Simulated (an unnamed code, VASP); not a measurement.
**Hg2F3 in VASP and in the unnamed code**

```
CELL_PARAMETERS angstrom
2.84359 4.92524 0.00000
-2.84359 4.92524 0.00000
0.00000 -3.28349 5.01312
ATOMIC_POSITIONS crystal
Hg 0.35731 0.35731 0.07193
Hg 0.14269 0.14269 0.42807
Hg 0.64269 0.64269 0.92807
Hg 0.85731 0.85731 0.57193
F 0.54800 0.95200 0.75000
F 0.25000 0.54800 0.75000
F 0.95200 0.25000 0.75000
F 0.45200 0.04800 0.25000
F 0.75000 0.45200 0.25000
F 0.04800 0.75000 0.25000
```

Alike in both runs: task single point; functional r2SCAN; k mesh 4 × 4 × 4; occupations tetrahedron; no spin polarisation.

```csv
,VASP,unnamed code
version,VASP 6.6.1,unnamed code
potentials or method,"VASP PAW PBE potentials, release 64 (Hg, F)",PAW plane waves
plane-wave cutoff (eV),520,500
valence electrons in the cell,90,122
```

```csv
,VASP,unnamed code,unnamed code less VASP
gap on the k mesh at the Fermi level (eV),none,none,-
pressure (GPa),27.9,26.1,-1.79
"traceless stress, the component that is largest in VASP (GPa)",-3.66,-3.29,+0.363
rms of the force components (eV/Å),0.188,0.184,-0.0042
```

VASP's potentials were made for PBE, not for r2SCAN. Atom by atom the forces differ by 0.014 eV/Å (rms over components). A gap of «none» marks a metal or a gap that the smearing closes. With one functional, cell and mesh, what is left measures potentials, basis and numerics. VASP's potentials hold 90 valence electrons a cell and the unnamed code's 122, so a difference there can come from the potentials and not from the codes. The unnamed code's warnings: band table not solved further, tetrahedron derivatives may miss energy slope.

Neither program's run includes spin-orbit coupling.
